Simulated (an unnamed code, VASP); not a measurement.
One calculation of Al3GaN4, two programs

```
Al Ga N
1.0
     4.37760    0.00000    0.00000
     0.00000    4.37760    0.00000
     0.00000    0.00000    4.37760
Al Ga N
3 1 4
Direct
  0.50000 0.50000 0.00000
  0.50000 0.00000 0.50000
  0.00000 0.50000 0.50000
  0.00000 0.00000 0.00000
  0.74471 0.74471 0.25529
  0.74471 0.25529 0.74471
  0.25529 0.74471 0.74471
  0.25529 0.25529 0.25529
```

Alike in both runs: task relaxation of the atoms; functional PBEsol; k mesh 6 × 6 × 6; no spin polarisation.

|  | VASP | unnamed code |
| --- | --- | --- |
| version | VASP 6.6.1 | unnamed code |
| potentials or method | VASP PAW PBE potentials, release 64 (Al, Ga_d, N) | scalar-relativistic, plane waves, PAW |
| plane-wave cutoff (eV) | 520 | 420 |
| occupations | gaussian, width 0.01 eV | fixed |
| valence electrons in the cell | 42 | 42 |

```tsv
	VASP	unnamed code	unnamed code less VASP
gap on the k mesh at the Fermi level, each at its own relaxed structure (eV)	3.33	3.34	+0.006
```

VASP's potentials were made for PBE, not for PBEsol. The unnamed code's warnings: stress scf threshold loose.

Cost of the runs:

- unnamed code: 5.1 s of wall time on 2 threads of an Intel Xeon Platinum 8488C (Sapphire Rapids), started by `dft run input.yaml --threads 2 --pin off --max-ram 6144MiB --backend cpu --events-out ev --progress --plain --runs-dir out`.

Each time is that of a single run on a shared host, so it is rough. The unnamed code's time covers its whole relaxation, of 3 steps. The unnamed code was a development build. These times show the scale of the cost.
